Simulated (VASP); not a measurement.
# PtS2 (P-3m1) in VASP: single point with PBE

Aim: the single point of PtS2 with PBE.

All numbers are computed with VASP 6.6.1; they aren't measurements. Logs are shortened: lines on timing, memory, paths and dates and some standing lists are left out, and cuts for length are marked.

## Step 1: The cell of the first run

Symmetry: P-3m1, No. 164, trigonal system. Conventional cell: a = 3.543 Å, b = 3.543 Å, c = 5.039 Å, α = 90.00°, β = 90.00°, γ = 120.00°. Pt (site symmetry -3m) has 6 S at 2.34 Å within 3.1 Å. Within 3.1 Å of S (site symmetry 3m) lie 3 Pt at 2.34 Å and 3 S at 3.07 Å.

## Step 2: Single point, PBE

INCAR reads:

```
SYSTEM = PtS2
PREC = Accurate ; ENCUT = 500
EDIFF = 1E-6 ; ISMEAR = 1
SIGMA = 0.01 ; LREAL = .FALSE.
LASPH = .TRUE. ; NELM = 120
ALGO = Normal ; ISIF = 2
LWAVE = .FALSE. ; LCHARG = .FALSE.
GGA = PE ; NBANDS = 18
GGA_COMPAT = .FALSE.
```

KPOINTS reads:

```
regular mesh
0
G
  8 8 5
  0 0 0
```

POSCAR reads:

```
PtS2
1.0
    3.5432000000      0.0000000000      0.0000000000
   -1.7716000000      3.0685012100      0.0000000000
    0.0000000000      0.0000000000      5.0388000000
Pt S
1 2
Direct
    0.0000000000      0.0000000000      0.0000000000
    0.3333333328      0.6666666656      0.2270000000
    0.6666666672      0.3333333344      0.7730000000
```

Potentials or basis: VASP PAW PBE potentials, release 64 (Pt, S).

On the command line:

```bash
$ cat potpaw_PBE.64/Pt/POTCAR potpaw_PBE.64/S/POTCAR > POTCAR
$ mpirun -np 1 vasp_std > vasp.out
```

OUTCAR:

```text
SYSTEM = PtS2
   PREC = Accurate
   ENCUT = 500
   EDIFF = 1E-6
   ISMEAR = 1
   LREAL = .FALSE.
   LASPH = .TRUE.
   NELM = 120
   ISIF = 2
   GGA = PE

 ion  position               nearest neighbor table
   1  0.000  0.000  0.000-   2 2.34   3 2.34   3 2.34   2 2.34   2 2.34   3 2.34
   2  0.333  0.667  0.227-   1 2.34   1 2.34   1 2.34
   3  0.667  0.333  0.773-   1 2.34   1 2.34   1 2.34

  LATTYP: Found a hexagonal cell.
 ALAT       =     3.5432000000
 C/A-ratio  =     1.4221043125

  Lattice vectors:

 A1 = (   3.5432000000,   0.0000000000,   0.0000000000)
 A2 = (  -1.7716000000,   3.0685012100,   0.0000000000)
 A3 = (   0.0000000000,   0.0000000000,   5.0388000000)

Analysis of symmetry for initial positions (statically):
=====================================================================
 Subroutine PRICEL returns:
 Original cell was already a primitive cell.

 Routine SETGRP: Setting up the symmetry group for a
 hexagonal supercell.

 Subroutine GETGRP returns: Found 12 space group operations
 (whereof 12 operations were pure point group operations)
 out of a pool of 24 trial point group operations.

The static configuration has the point symmetry D_3d.

Analysis of symmetry for dynamics (positions and initial velocities):
=====================================================================
 Subroutine PRICEL returns:
 Original cell was already a primitive cell.

 Routine SETGRP: Setting up the symmetry group for a
 hexagonal supercell.

 Subroutine GETGRP returns: Found 12 space group operations
 (whereof 12 operations were pure point group operations)
 out of a pool of 24 trial point group operations.

The dynamic configuration has the point symmetry D_3d.

 Subroutine INISYM returns: Found 12 space group operations
 (whereof 12 operations are pure point group operations),
 and found     1 'primitive' translations

----------------------------------------------------------------------------------------

                                     Primitive cell

  volume of cell :      54.7834

  direct lattice vectors                    reciprocal lattice vectors
     3.543200000  0.000000000  0.000000000     0.282230752  0.162946001  0.000000000
    -1.771600000  3.068501210  0.000000000     0.000000000  0.325892001  0.000000000
     0.000000000  0.000000000  5.038800000     0.000000000  0.000000000  0.198459951
[... 79 lines left out ...]
   ICHARG =      2    charge: 1-file 2-atom 10-const
   ISPIN  =      1    spin polarized calculation?
   LNONCOLLINEAR =      F non collinear calculations
   LSORBIT =      F    spin-orbit coupling
   LASPH  =      T    aspherical Exc in radial PAW
   ENCUT  =  500.0 eV  36.75 Ry    6.06 a.u.   6.46  6.46  9.19*2*pi/ulx,y,z
   NELM   =    120;   NELMIN=  2; NELMDL= -5     # of ELM steps
   EDIFF  = 0.1E-05   stopping-criterion for ELM
   LREAL  =      F    real-space projection
   EDIFFG = 0.1E-04   stopping-criterion for IOM
   NSW    =      0    number of steps for IOM
   IBRION =     -1    ionic relax: 0-MD 1-quasi-New 2-CG
   NFREE  =      0    steps in history (QN), initial steepest desc. (CG)
   ISIF   =      2    stress and relaxation
   ISYM   =      2    0-nonsym 1-usesym 2-fastsym
   POTIM  = 0.5000    time-step for ionic-motion
   TEBEG  =    0.0;   TEEND  =   0.0 temperature during run
   PSTRESS=    0.0 pullay stress
   NELECT =      22.0000    total number of electrons
   NUPDOWN=      -1.0000    fix difference up-down
   EMIN   =  10.00;   EMAX   =-10.00  energy-range for DOS
   EFERMI =   0.00;   METHOD = LEGACY
   ISMEAR =     1;   SIGMA  =   0.01  broadening in eV -4-tet -1-fermi 0-gaus
   EFERMI_NEDOS =   21; number of points for ismear=-14 and -15
   IALGO  =     38    algorithm
   IMIX   =      4    mixing-type and parameters
     AMIX     =   0.40;   BMIX     =  1.00
     AMIX_MAG =   1.60;   BMIX_MAG =  1.00
  volume/ion in A,a.u.               =      18.26       123.23
  Fermi-wavevector in a.u.,A,eV,Ry     =   1.207812  2.282434 19.848315  1.458810
  Thomas-Fermi vector in A             =   2.343439
   LORBIT       =      0    0 simple, 1 ext, 2 COOP (PROOUT), +10 PAW based schemes
   GGA     = PE    functional components
   LHFCALC =     F    Hartree Fock is set to
   AEXX    =    0.0000 exact exchange contribution
   IVDW    =     0    specifies the selected vdW correction
   LEPSILON=     F    determine dielectric tensor
   LRPA    =     F    only Hartree local field effects (RPA)
 non-spin polarized calculation
 Methfessel and Paxton  Order N= 1 SIGMA  =   0.01
  energy-cutoff  :      500.00
  volume of cell :       54.78
 maximum number of plane-waves:      1411
 NGX is ok and might be reduce to    28

 number of electron      22.0000001 magnetization

 Free energy of the ion-electron system (eV)
  ---------------------------------------------------
  ext. energy  EPLUGINS =         0.00000000
  ---------------------------------------------------
  free energy    TOTEN  =       -15.27122069 eV

  energy without entropy =      -15.27124437  energy(sigma->0) =      -15.27122858

 E-fermi :   6.6983     XC(G=0): -10.5745

 val. band max:        6.6911006482   @ k =   0.1250  -0.0000   0.0000
 cond. band min:       7.6690627348   @ k =   0.0000   0.2500   0.2000
 fundamental gap:      0.9779620866
 Fermi energy:         6.6983056495

 k-point     1 :       0.0000    0.0000    0.0000
  band No.  band energies     occupation
      1      -8.8194      2.00000
      2      -5.5785      2.00000
      3      -0.2976      2.00000
      4      -0.2976      2.00000
      5      -0.1782      2.00000
      6       2.7627      2.00000
[... 481 lines left out ...]
      5       0.8597      2.00000
      6       1.8506      2.00000
[... 10 lines left out ...]
     17      16.1454      0.00000
     18      16.4867      0.00000

 [... further k-points ...]
[... 5 lines left out ...]
  --------------------------------------------------------------------------------------
  -------------------------------------------------------------------------------------
  Total        3.9559696      3.9559696      3.4452374      0.0000000      0.0000000      0.0000000
  in kB      115.6949596    115.6949596    100.7582575      0.0000000      0.0000000      0.0000000
  external PRESSURE =     110.7160589 kB  Pullay stress =       0.0000000 kB

 VOLUME and BASIS-vectors are now :
 -----------------------------------------------------------------------------
  energy-cutoff  :      500.00
  volume of cell :       54.78
      direct lattice vectors                 reciprocal lattice vectors
     3.543200000  0.000000000  0.000000000     0.282230752  0.162946001  0.000000000
    -1.771600000  3.068501210  0.000000000     0.000000000  0.325892001  0.000000000
     0.000000000  0.000000000  5.038800000     0.000000000  0.000000000  0.198459951

 POSITION                                       TOTAL-FORCE (eV/Angst)
 -----------------------------------------------------------------------------------
      0.00000      0.00000      0.00000         0.000000      0.000000      0.000000
      0.00000      2.04567      1.14381         0.000000      0.000000      1.213058
      1.77160      1.02283      3.89499        -0.000000     -0.000000     -1.213058
 -----------------------------------------------------------------------------------
    total drift:                               -0.000000      0.000000     -0.000000

  FREE ENERGIE OF THE ION-ELECTRON SYSTEM (eV)
  ---------------------------------------------------
  free  energy   TOTEN  =       -15.2712206882 eV

  energy  without entropy=      -15.2712443719  energy(sigma->0) =      -15.27122858
```

stdout:

```text
POSCAR found type information on POSCAR PtS
 POSCAR found :  2 types and       3 ions
 scaLAPACK will be used
 LDA part: xc-table for (Slater+PW92), standard interpolation
 POSCAR, INCAR and KPOINTS ok, starting setup
 FFT: planning ... GRIDC
 FFT: planning ... GRID_SOFT
 FFT: planning ... GRID
 WAVECAR not read
 entering main loop
```

Run time: 37 s. Hardware: 1 thread of Intel Xeon 8481C, shared host; peak memory 0.19 GiB.

Results:

```
Free energy            : -15.2712 eV
Pressure               : 11.1 GPa
Largest force          : 1.213 eV/Å
Band gap on the k mesh : 0.98 eV (least direct gap 1.02 eV)
```

Forces in eV/Å, atoms in the order of the input:
```
Pt   0.000  0.000  0.000
S    0.000  0.000  1.213
S    0.000  0.000 -1.213
```

Caveat: the cell stands under pressure; spin-orbit coupling is left out, which moves the levels of the heavy elements; forces of over 1 eV/Å act on the atoms, so gaps and moduli don't describe the material at rest. A k mesh can miss the band edges.
